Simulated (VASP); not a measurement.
# CoSi (WC type) (P-6m2) in VASP: a series of runs, part 2 of 2

VASP 6.6.1. The steps go on from the part before.

## Step 3: Single point, PBE

Contents of INCAR:

```
SYSTEM = CoSi
ALGO     = Normal         ! electronic algorithm
EDIFF    = 1E-7           ! SCF threshold, eV
ENCUT    = 520            ! plane-wave cutoff, eV
GGA      = PE             ! functional
ISIF     = 2              ! what is computed and relaxed
ISMEAR   = -1             ! smearing method
LASPH    = .TRUE.         ! aspherical terms in the spheres
LCHARG   = .FALSE.        ! write CHGCAR
LREAL    = .FALSE.        ! projectors in reciprocal space
LWAVE    = .FALSE.        ! write WAVECAR
NBANDS   = 14             ! bands
NELM     = 80             ! most SCF steps
PREC     = Accurate       ! precision mode
SIGMA    = 0.05           ! smearing width, eV
```

Contents of KPOINTS:

```
k-points
0
G
  17 17 15
  0 0 0
```

Contents of POSCAR:

```
CoSi
1.0
    2.2911159138      0.0000000000      0.0000000000
   -1.1455579569      1.9841645843      0.0000000000
    0.0000000000      0.0000000000      3.2471504219
Co Si
1 1
Direct
    0.0000000000      0.0000000000      0.0000000000
    0.3333333333      0.6666666667      0.5000000000
```

Potentials or basis: VASP PAW PBE potentials, release 64 (Co, Si).

On the command line:

```sh
$ cat potpaw_PBE.64/Co/POTCAR potpaw_PBE.64/Si/POTCAR > POTCAR
$ mpirun -np 1 vasp_std > vasp.out
```

OUTCAR:

```text
SYSTEM = CoSi
   EDIFF = 1E-7
   ENCUT = 520
   GGA = PE
   ISIF = 2
   ISMEAR = -1
   LASPH = .TRUE.
   LREAL = .FALSE.
   NELM = 80
   PREC = Accurate

 ion  position               nearest neighbor table
   1  0.000  0.000  0.000-   2 2.09   2 2.09   2 2.09   2 2.09   2 2.09   2 2.09   2 3.10   2 3.10
                             2 3.10   2 3.10   2 3.10   2 3.10
   2  0.333  0.667  0.500-   1 2.09   1 2.09   1 2.09   1 2.09   1 2.09   1 2.09   1 3.10   1 3.10
                             1 3.10   1 3.10   1 3.10   1 3.10

  LATTYP: Found a hexagonal cell.
 ALAT       =     2.2911159138
 C/A-ratio  =     1.4172789785

  Lattice vectors:

 A1 = (   2.2911159138,   0.0000000000,   0.0000000000)
 A2 = (  -1.1455579569,   1.9841645843,   0.0000000000)
 A3 = (   0.0000000000,   0.0000000000,   3.2471504219)

Analysis of symmetry for initial positions (statically):
=====================================================================
 Subroutine PRICEL returns:
 Original cell was already a primitive cell.

 Routine SETGRP: Setting up the symmetry group for a
 hexagonal supercell.

 Subroutine GETGRP returns: Found 12 space group operations
 (whereof 12 operations were pure point group operations)
 out of a pool of 24 trial point group operations.

The static configuration has the point symmetry D_3h.

Analysis of symmetry for dynamics (positions and initial velocities):
=====================================================================
 Subroutine PRICEL returns:
 Original cell was already a primitive cell.

 Routine SETGRP: Setting up the symmetry group for a
 hexagonal supercell.

 Subroutine GETGRP returns: Found 12 space group operations
 (whereof 12 operations were pure point group operations)
 out of a pool of 24 trial point group operations.

The dynamic configuration has the point symmetry D_3h.

 Subroutine INISYM returns: Found 12 space group operations
 (whereof 12 operations are pure point group operations),
 and found     1 'primitive' translations

----------------------------------------------------------------------------------------

                                     Primitive cell

  volume of cell :      14.7614

  direct lattice vectors                    reciprocal lattice vectors
     2.291115914  0.000000000  0.000000000     0.436468532  0.251995225  0.000000000
    -1.145557957  1.984164584  0.000000000     0.000000000  0.503990449  0.000000000
     0.000000000  0.000000000  3.247150422     0.000000000  0.000000000  0.307962327

  length of vectors
     2.291115914  2.291115914  3.247150422     0.503990449  0.503990449  0.307962327

  position of ions in fractional coordinates (direct lattice)
     0.000000000  0.000000000  0.000000000
     0.333333333  0.666666667  0.500000000

  ion indices of the primitive-cell ions
   primitive index   ion index
                 1           1
                 2           2

----------------------------------------------------------------------------------------

 KPOINTS: k-points

Automatic generation of k-mesh.
 Grid dimensions read from file:
 generate k-points for:   17   17   15

 Generating k-lattice:

  Cartesian coordinates                     Fractional coordinates (reciprocal lattice)
     0.025674620  0.014823249  0.000000000     0.058823529 -0.000000000  0.000000000
     0.000000000  0.029646497  0.000000000     0.000000000  0.058823529  0.000000000
     0.000000000  0.000000000  0.020530822     0.000000000  0.000000000  0.066666667

  Length of vectors
     0.029646497  0.029646497  0.020530822

  Shift w.r.t. Gamma in fractional coordinates (k-lattice)
     0.000000000  0.000000000  0.000000000

 Subroutine IBZKPT returns following result:
 ===========================================

 Found    264 irreducible k-points:

 Following reciprocal coordinates:
            Coordinates               Weight
  0.000000  0.000000  0.000000      1.000000
  0.058824 -0.000000  0.000000      6.000000
  0.117647  0.000000  0.000000      6.000000
  0.176471 -0.000000  0.000000      6.000000
  0.235294  0.000000  0.000000      6.000000
  0.294118  0.000000  0.000000      6.000000
[... 16 lines left out ...]
  0.411765  0.117647  0.000000     12.000000
  0.176471  0.176471  0.000000      6.000000
 [... further k-points ...]
   k-points           NKPTS =    264   k-points in BZ     NKDIM =    264   number of bands    NBANDS=     14
   number of dos      NEDOS =    301   number of ions     NIONS =      2
   total plane-waves  NPLWV =   7776
   dimension x,y,z NGX =    18 NGY =   18 NGZ =   24
   dimension x,y,z NGXF=    36 NGYF=   36 NGZF=   48
   ions per type =               1   1
   NGX,Y,Z   is equivalent  to a cutoff of  13.06, 13.06, 12.29 a.u.
   NGXF,Y,Z  is equivalent  to a cutoff of  26.12, 26.12, 24.57 a.u.
 SYSTEM =  CoSi
   PREC   = accura    normal or accurate (medium, high low for compatibility)
   ISTART =      0    job   : 0-new  1-cont  2-samecut
   ICHARG =      2    charge: 1-file 2-atom 10-const
   ISPIN  =      1    spin polarized calculation?
   LNONCOLLINEAR =      F non collinear calculations
   LSORBIT =      F    spin-orbit coupling
   LASPH  =      T    aspherical Exc in radial PAW
   ENCUT  =  520.0 eV  38.22 Ry    6.18 a.u.   4.26  4.26  6.04*2*pi/ulx,y,z
   NELM   =     80;   NELMIN=  2; NELMDL= -5     # of ELM steps
   EDIFF  = 0.1E-06   stopping-criterion for ELM
   LREAL  =      F    real-space projection
   EDIFFG = 0.1E-05   stopping-criterion for IOM
   NSW    =      0    number of steps for IOM
   IBRION =     -1    ionic relax: 0-MD 1-quasi-New 2-CG
   NFREE  =      0    steps in history (QN), initial steepest desc. (CG)
   ISIF   =      2    stress and relaxation
   ISYM   =      2    0-nonsym 1-usesym 2-fastsym
   POTIM  = 0.5000    time-step for ionic-motion
   TEBEG  =    0.0;   TEEND  =   0.0 temperature during run
   PSTRESS=    0.0 pullay stress
   NELECT =      13.0000    total number of electrons
   NUPDOWN=      -1.0000    fix difference up-down
   EMIN   =  10.00;   EMAX   =-10.00  energy-range for DOS
   EFERMI =   0.00;   METHOD = LEGACY
   ISMEAR =    -1;   SIGMA  =   0.05  broadening in eV -4-tet -1-fermi 0-gaus
   EFERMI_NEDOS =   21; number of points for ismear=-14 and -15
   IALGO  =     38    algorithm
   IMIX   =      4    mixing-type and parameters
     AMIX     =   0.40;   BMIX     =  1.00
     AMIX_MAG =   1.60;   BMIX_MAG =  1.00
  volume/ion in A,a.u.               =       7.38        49.81
  Fermi-wavevector in a.u.,A,eV,Ry     =   1.569207  2.965371 33.503129  2.462411
  Thomas-Fermi vector in A             =   2.671124
   LORBIT       =      0    0 simple, 1 ext, 2 COOP (PROOUT), +10 PAW based schemes
   GGA     = PE    functional components
   LHFCALC =     F    Hartree Fock is set to
   AEXX    =    0.0000 exact exchange contribution
   IVDW    =     0    specifies the selected vdW correction
   LEPSILON=     F    determine dielectric tensor
   LRPA    =     F    only Hartree local field effects (RPA)
 non-spin polarized calculation
  energy-cutoff  :      520.00
  volume of cell :       14.76
 maximum number of plane-waves:       427
 NGX is ok and might be reduce to    18
   NGX =  9   NGY =  9   NGZ = 13

 number of electron      13.0000002 magnetization

 Free energy of the ion-electron system (eV)
  ---------------------------------------------------
  ext. energy  EPLUGINS =         0.00000000
  ---------------------------------------------------
  free energy    TOTEN  =        -9.72016379 eV

  energy without entropy =       -9.71079023  energy(sigma->0) =       -9.71547701

 E-fermi :  19.6535     XC(G=0): -14.9664

 val. band max:       19.6292406624   @ k =   0.3529   0.1176   0.2000
 cond. band min:      19.6536714262   @ k =   0.4118   0.1176   0.2667
 fundamental gap:      0.0244307638
 Fermi energy:        19.6534934247

 k-point     1 :       0.0000    0.0000    0.0000
  band No.  band energies     occupation
      1       1.4790      2.00000
      2      12.4439      2.00000
      3      14.7029      2.00000
      4      16.5316      2.00000
      5      16.5316      2.00000
      6      17.9356      2.00000
      7      17.9356      2.00000
      8      23.7403      0.00000
      9      33.3631      0.00000
     10      33.3631      0.00000
     11      36.9556      0.00000
     12      36.9556      0.00000
     13      38.3929      0.00000
     14      42.4911      0.00000
[... 377 lines left out ...]
      1       4.8337      2.00000
      2      13.3360      2.00000
      3      13.9083      2.00000
      4      14.6818      2.00000
      5      16.9169      2.00000
      6      18.3948      2.00000
      7      21.6741      0.00000
      8      22.6081      0.00000
      9      24.1010      0.00000
     10      27.0329      0.00000
     11      33.9759      0.00000
     12      37.4367      0.00000
     13      38.5893      0.00000
     14      39.3020      0.00000

 [... further k-points ...]
[... 5 lines left out ...]
  --------------------------------------------------------------------------------------
  -------------------------------------------------------------------------------------
  Total       19.4288207     19.4288207     19.6496893      0.0000000      0.0000000      0.0000000
  in kB     2108.7731371   2108.7731369   2132.7458605      0.0000000      0.0000000      0.0000000
  external PRESSURE =    2116.7640448 kB  Pullay stress =       0.0000000 kB

 VOLUME and BASIS-vectors are now :
 -----------------------------------------------------------------------------
  energy-cutoff  :      520.00
  volume of cell :       14.76
      direct lattice vectors                 reciprocal lattice vectors
     2.291115914  0.000000000  0.000000000     0.436468532  0.251995225  0.000000000
    -1.145557957  1.984164584  0.000000000     0.000000000  0.503990449  0.000000000
     0.000000000  0.000000000  3.247150422     0.000000000  0.000000000  0.307962327

 POSITION                                       TOTAL-FORCE (eV/Angst)
 -----------------------------------------------------------------------------------
      0.00000      0.00000      0.00000        -0.000000      0.000000      0.000000
     -0.00000      1.32278      1.62358         0.000000     -0.000000      0.000000
 -----------------------------------------------------------------------------------
    total drift:                                0.000000     -0.000000      0.000000

  FREE ENERGIE OF THE ION-ELECTRON SYSTEM (eV)
  ---------------------------------------------------
  free  energy   TOTEN  =        -9.7201637933 eV

  energy  without entropy=       -9.7107902333  energy(sigma->0) =       -9.71547701
```

Run time: 52 s. Hardware: 1 thread of Intel Xeon 8259CL, shared host; peak memory 0.18 GiB.

What came out:

- Free energy: -9.7202 eV
- Pressure: 211.7 GPa
- Band gap on the k mesh: zero (an odd number of electrons rules out a gap without spin polarisation)

Caveat: the cell stands under pressure; the run has no spin polarisation. Spin polarisation is off, so any magnetic state and its effect on volume and gap are missing.
